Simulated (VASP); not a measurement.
# ZrSeS (an interface model) in VASP: relaxation of the atoms with PBE+D3(BJ)

Aim: the relaxation of the atoms of ZrSeS (an interface model) with PBE+D3(BJ).

All numbers are computed with VASP 6.6.1; they aren't measurements. Logs are shortened: lines on timing, memory, paths and dates and some standing lists are left out, and cuts for length are marked.

**1. The cell of the first run**

The cell holds layers of an interface, 6 atoms: a = 3.701 Å, b = 3.701 Å, c = 24.260 Å, α = 90.00°, β = 90.00°, γ = 120.00°.

**2. Relaxation of the atoms, PBE+D3(BJ)**

Contents of INCAR:

```
PREC = Accurate
ENCUT = 450
EDIFF = 1E-7
ISMEAR = 0
SIGMA = 0.04
LREAL = False
LASPH = True
NELM = 120
ALGO = Normal
ISIF = 2
LWAVE = False
LCHARG = False
LDIPOL = True
IDIPOL = 3
DIPOL = 0.5 0.5 0.497
GGA = PE
IVDW = 12
IBRION = 2
NSW = 90
EDIFFG = -0.006
GGA_COMPAT = False
NELMIN = 4
NELMDL = -8
```

Contents of KPOINTS:

```
regular mesh
0
Gamma
  12 12 1
```

Contents of POSCAR:

```
ZrSeS
1.0
    3.7014906112      0.0000000000      0.0000000000
   -1.8507453056      3.2055848690      0.0000000000
    0.0000000000      0.0000000000     24.2600000000
S Zr Se
2 2 2
Selective dynamics
Direct
    0.3333330000      0.6666670000      0.3091508656  F F T
    0.6666670000      0.3333330000      0.4286892003  T T T
    0.0000000000      0.0000000000      0.3689200330  T T T
    0.0000000000      0.0000000000      0.6257213520  T T T
    0.3333330000      0.6666670000      0.5605935697  F F T
    0.6666670000      0.3333330000      0.6908491344  T T T
```

Potentials or basis: VASP PAW PBE potentials, release 64 (S, Zr_sv, Se).

Command:

```sh
> cat potpaw_PBE.64/S/POTCAR potpaw_PBE.64/Zr_sv/POTCAR potpaw_PBE.64/Se/POTCAR > POTCAR
> mpirun -np 1 vasp_std > vasp.out
```

OUTCAR:

```text
PREC = Accurate
   ENCUT = 450
   EDIFF = 1E-7
   ISMEAR = 0
   LREAL = False
   LASPH = True
   NELM = 120
   ISIF = 2
   GGA = PE
   IVDW = 12
   IBRION = 2
   NSW = 90
   EDIFFG = -0.006
   NELMIN = 4
   NELMDL = -8
 IVDW          = 12

 ion  position               nearest neighbor table
   1  0.333  0.667  0.309-   3 2.58   3 2.58   3 2.58
   2  0.667  0.333  0.429-   3 2.58   3 2.58   3 2.58
   3  0.000  0.000  0.369-   2 2.58   1 2.58   2 2.58   1 2.58   2 2.58   1 2.58
   4  0.000  0.000  0.626-   5 2.66   6 2.66   5 2.66   6 2.66   5 2.66   6 2.66
   5  0.333  0.667  0.561-   4 2.66   4 2.66   4 2.66
   6  0.667  0.333  0.691-   4 2.66   4 2.66   4 2.66

  LATTYP: Found a hexagonal cell.
 ALAT       =     3.7014906112
 C/A-ratio  =     6.5541163137

  Lattice vectors:

 A1 = (   3.7014906112,   0.0000000000,   0.0000000000)
 A2 = (  -1.8507453056,   3.2055848690,   0.0000000000)
 A3 = (   0.0000000000,   0.0000000000,  24.2600000000)

Analysis of symmetry for initial positions (statically):
=====================================================================
 Subroutine PRICEL returns:
 Original cell was already a primitive cell.

 Routine SETGRP: Setting up the symmetry group for a
 hexagonal supercell.

 Subroutine GETGRP returns: Found  6 space group operations
 (whereof  6 operations were pure point group operations)
 out of a pool of 24 trial point group operations.

The static configuration has the point symmetry C_3v.

Analysis of symmetry for dynamics (positions and initial velocities):
=====================================================================
 Subroutine PRICEL returns:
 Original cell was already a primitive cell.

 Routine SETGRP: Setting up the symmetry group for a
 hexagonal supercell.

 Subroutine GETGRP returns: Found  6 space group operations
 (whereof  6 operations were pure point group operations)
 out of a pool of 24 trial point group operations.

The dynamic configuration has the point symmetry C_3v.

Analysis of constrained symmetry for selective dynamics:
=====================================================================
 Subroutine PRICEL returns:
 Original cell was already a primitive cell.

 Routine SETGRP: Setting up the symmetry group for a
 hexagonal supercell.

 Subroutine GETGRP returns: Found  6 space group operations
 (whereof  6 operations were pure point group operations)
 out of a pool of 24 trial point group operations.

The constrained configuration has the point symmetry C_3v.

 Subroutine INISYM returns: Found  6 space group operations
 (whereof  6 operations are pure point group operations),
 and found     1 'primitive' translations

----------------------------------------------------------------------------------------

                                     Primitive cell

  volume of cell :     287.8556

  direct lattice vectors                    reciprocal lattice vectors
     3.701490611  0.000000000  0.000000000     0.270161431  0.155977776  0.000000000
    -1.850745306  3.205584869  0.000000000     0.000000000  0.311955553  0.000000000
     0.000000000  0.000000000 24.260000000     0.000000000  0.000000000  0.041220115

  length of vectors
     3.701490611  3.701490583 24.260000000     0.311955550  0.311955553  0.041220115

  position of ions in fractional coordinates (direct lattice)
     0.333333000  0.666667000  0.309150866
     0.666667000  0.333333000  0.428689200
     0.000000000  0.000000000  0.368920033
     0.000000000  0.000000000  0.625721352
     0.333333000  0.666667000  0.560593570
     0.666667000  0.333333000  0.690849134

  ion indices of the primitive-cell ions
   primitive index   ion index
                 1           1
                 2           2
                 3           3
                 4           4
                 5           5
                 6           6

----------------------------------------------------------------------------------------

 KPOINTS: regular mesh

Automatic generation of k-mesh.
 Grid dimensions read from file:
 generate k-points for:   12   12    1

 Generating k-lattice:

  Cartesian coordinates                     Fractional coordinates (reciprocal lattice)
     0.022513453  0.012998148  0.000000000     0.083333333  0.000000000  0.000000000
     0.000000000  0.025996296  0.000000000     0.000000000  0.083333333  0.000000000
     0.000000000  0.000000000  0.041220115     0.000000000  0.000000000  1.000000000

  Length of vectors
     0.025996296  0.025996296  0.041220115

  Shift w.r.t. Gamma in fractional coordinates (k-lattice)
     0.000000000  0.000000000  0.000000000

 Subroutine IBZKPT returns following result:
 ===========================================

 Found     19 irreducible k-points:

 Following reciprocal coordinates:
            Coordinates               Weight
  0.000000  0.000000  0.000000      1.000000
  0.083333 -0.000000  0.000000      6.000000
  0.166667  0.000000  0.000000      6.000000
  0.250000 -0.000000  0.000000      6.000000
  0.333333 -0.000000  0.000000      6.000000
  0.416667 -0.000000  0.000000      6.000000
[... 11 lines left out ...]
  0.333333  0.250000  0.000000     12.000000
  0.333333  0.333333  0.000000      2.000000
   k-points           NKPTS =     19   k-points in BZ     NKDIM =     19   number of bands    NBANDS=     28
   number of dos      NEDOS =    301   number of ions     NIONS =      6
   total plane-waves  NPLWV = 131712
   dimension x,y,z NGX =    28 NGY =   28 NGZ =  168
   dimension x,y,z NGXF=    56 NGYF=   56 NGZF=  336
   ions per type =               2   2   2
   NGX,Y,Z   is equivalent  to a cutoff of  12.58, 12.58, 11.51 a.u.
   NGXF,Y,Z  is equivalent  to a cutoff of  25.15, 25.15, 23.02 a.u.
 SYSTEM =  unknown system
   PREC   = accura    normal or accurate (medium, high low for compatibility)
   ISTART =      0    job   : 0-new  1-cont  2-samecut
   ICHARG =      2    charge: 1-file 2-atom 10-const
   ISPIN  =      1    spin polarized calculation?
   LNONCOLLINEAR =      F non collinear calculations
   LSORBIT =      F    spin-orbit coupling
   LASPH  =      T    aspherical Exc in radial PAW
   ENCUT  =  450.0 eV  33.07 Ry    5.75 a.u.   6.40  6.40 41.96*2*pi/ulx,y,z
   NELM   =    120;   NELMIN=  4; NELMDL= -8     # of ELM steps
   EDIFF  = 0.1E-06   stopping-criterion for ELM
   LREAL  =      F    real-space projection
   EDIFFG = -.6E-02   stopping-criterion for IOM
   NSW    =     90    number of steps for IOM
   IBRION =      2    ionic relax: 0-MD 1-quasi-New 2-CG
   NFREE  =      1    steps in history (QN), initial steepest desc. (CG)
   ISIF   =      2    stress and relaxation
   ISYM   =      2    0-nonsym 1-usesym 2-fastsym
   POTIM  = 0.5000    time-step for ionic-motion
   TEBEG  =    0.0;   TEEND  =   0.0 temperature during run
   PSTRESS=    0.0 pullay stress
   NELECT =      48.0000    total number of electrons
   NUPDOWN=      -1.0000    fix difference up-down
   EMIN   =  10.00;   EMAX   =-10.00  energy-range for DOS
   EFERMI =   0.00;   METHOD = LEGACY
   ISMEAR =     0;   SIGMA  =   0.04  broadening in eV -4-tet -1-fermi 0-gaus
   EFERMI_NEDOS =   21; number of points for ismear=-14 and -15
   IALGO  =     38    algorithm
   IMIX   =      4    mixing-type and parameters
     AMIX     =   0.40;   BMIX     =  1.00
     AMIX_MAG =   1.60;   BMIX_MAG =  1.00
  volume/ion in A,a.u.               =      47.98       323.76
  Fermi-wavevector in a.u.,A,eV,Ry     =   0.901081  1.702796 11.047201  0.811946
  Thomas-Fermi vector in A             =   2.024118
   LORBIT       =      0    0 simple, 1 ext, 2 COOP (PROOUT), +10 PAW based schemes
   GGA     = PE    functional components
   LHFCALC =     F    Hartree Fock is set to
   AEXX    =    0.0000 exact exchange contribution
   IVDW    =    12    specifies the selected vdW correction
   LEPSILON=     F    determine dielectric tensor
   LRPA    =     F    only Hartree local field effects (RPA)
 conjugate gradient relaxation of ions
 non-spin polarized calculation
 Gauss-broadening in eV      SIGMA  =   0.04
  energy-cutoff  :      450.00
  volume of cell :      287.86
 maximum number of plane-waves:      6297
 NGX is ok and might be reduce to    28
   NGX = 13   NGY = 13   NGZ = 83

--------------------------------------- Ionic step        1  -------------------------------------------

 number of electron      47.9999997 magnetization

 Free energy of the ion-electron system (eV)
  ---------------------------------------------------
  ext. energy  EPLUGINS =         0.00000000
  ---------------------------------------------------
  free energy    TOTEN  =       -40.95520196 eV

  energy without entropy =      -40.95519419  energy(sigma->0) =      -40.95519807

------------------------ aborting loop because EDIFF is reached ----------------------------------------

 Edisp (eV)   -1.84387

 E8    (eV) :    -0.8336

  FORCE on cell =-STRESS in cart. coord.  units (eV):
  Direction    XX          YY          ZZ          XY          YZ          ZX
  --------------------------------------------------------------------------------------
  -------------------------------------------------------------------------------------
  Total       0.09247     0.09247     0.25012    -0.00000     0.00000     0.00000
  in kB       0.51470     0.51470     1.39212    -0.00000     0.00000     0.00000
  external pressure =        0.81 kB  Pullay stress =        0.00 kB
[... 109 lines left out ...]
  FREE ENERGIE OF THE ION-ELECTRON SYSTEM (eV)
  ---------------------------------------------------
  free  energy   TOTEN  =       -42.8205124191 eV

  energy  without entropy=      -42.8204416849  energy(sigma->0) =      -42.82047705

 dipolmoment           0.000000      0.000000     -0.000841 electrons x Angstroem

 vacuum level on the upper side and lower side of the slab       (xc-potential included)         0.010        -0.026

[... ionic steps 4 to 16 ...]

--------------------------------------- Ionic step       17  -------------------------------------------

 number of electron      47.9999998 magnetization

------------------------ aborting loop because EDIFF is reached ----------------------------------------

 Edisp (eV)   -1.90702

 E8    (eV) :    -0.8630
[... 77 lines left out ...]
  energy  without entropy=      -42.8422037591  energy(sigma->0) =      -42.84221588

--------------------------------------- Ionic step       19  -------------------------------------------

 number of electron      47.9999997 magnetization

 dipolmoment           0.000000      0.000000      0.000215 electrons x Angstroem

 Free energy of the ion-electron system (eV)
  ---------------------------------------------------
  ext. energy  EPLUGINS =         0.00000000
  ---------------------------------------------------
  free energy    TOTEN  =       -40.93693398 eV

  energy without entropy =      -40.93690965  energy(sigma->0) =      -40.93692181

 E-fermi :  -0.1377     XC(G=0):  -5.1652

 val. band max:       -0.2100058604   @ k =   0.0000   0.0000   0.0000
 cond. band min:      -0.0613965972   @ k =   0.5000  -0.0000   0.0000
 fundamental gap:      0.1486092632
 Fermi energy:        -0.1376618113

 k-point     1 :       0.0000    0.0000    0.0000
  band No.  band energies     occupation
      1     -50.1537      2.00000
      2     -49.6307      2.00000
      3     -28.2104      2.00000
      4     -28.0622      2.00000
      5     -28.0622      2.00000
      6     -27.6931      2.00000
[... 578 lines left out ...]
     27       1.8228      0.00000
     28       1.8843      0.00000

------------------------ aborting loop because EDIFF is reached ----------------------------------------

 vacuum level on the upper side and lower side of the slab       (xc-potential included)        -0.089        -0.083

 Edisp (eV)   -1.90529

 E8    (eV) :    -0.8622

  FORCE on cell =-STRESS in cart. coord.  units (eV):
  Direction    XX          YY          ZZ          XY          YZ          ZX
  --------------------------------------------------------------------------------------
  -------------------------------------------------------------------------------------
  Total      -0.31525    -0.31525    -0.03369     0.00000    -0.00000     0.00000
  in kB      -1.75468    -1.75468    -0.18751     0.00000    -0.00000     0.00000
  external pressure =       -1.23 kB  Pullay stress =        0.00 kB
[... 21 lines left out ...]
  FREE ENERGIE OF THE ION-ELECTRON SYSTEM (eV)
  ---------------------------------------------------
  free  energy   TOTEN  =       -42.8422288511 eV

  energy  without entropy=      -42.8422045159  energy(sigma->0) =      -42.84221668

 reached required accuracy - stopping structural energy minimisation

 vacuum level on the upper side and lower side of the slab         5.114         5.120
```

Run time: 30 min. Hardware: 1 thread of Intel Xeon Platinum 8488C (Sapphire Rapids), shared host; peak memory 0.46 GiB.

Results:

```
Free energy                : -42.8422 eV
Energy gained by relaxing  : 7.2 meV/atom
Ionic steps                : 19
Band gap on the k mesh     : 0.15 eV (least direct gap 0.62 eV)
Dispersion energy per atom : -0.318 eV
```

The path:
```
step  energy change (eV)  largest force on free atoms (eV/Å)  pressure (GPa)
   1              0.0000                              0.4859            0.08
   2             -0.0165                              0.2518           -0.13
   3             -0.0214                              0.0623           -0.32
   4             -0.0214                              0.0528           -0.31
   5             -0.0220                              0.0423           -0.31
   6             -0.0232                              0.1142           -0.29
   7             -0.0245                              0.2575           -0.26
   8             -0.0246                              0.2554           -0.26
   9             -0.0251                              0.2494           -0.26
  10             -0.0261                              0.2374           -0.25
  11             -0.0279                              0.2129           -0.24
  12             -0.0313                              0.1640           -0.22
  13             -0.0368                              0.0772           -0.17
  14             -0.0417                              0.1353           -0.07
  15             -0.0430                              0.0338           -0.08
  16             -0.0430                              0.0339           -0.08
  17             -0.0431                              0.0186           -0.10
  18             -0.0432                              0.0073           -0.12
  19             -0.0432                              0.0058           -0.12
```

Final structure:
```
S Zr Se
1.0
     3.70149    0.00000    0.00000
    -1.85075    3.20558    0.00000
     0.00000    0.00000   24.26000
S Zr Se
2 2 2
Direct
  0.33333 0.66667 0.31663
  0.66667 0.33333 0.43474
  0.00000 0.00000 0.37571
  0.00000 0.00000 0.61886
  0.33333 0.66667 0.55234
  0.66667 0.33333 0.68564
```
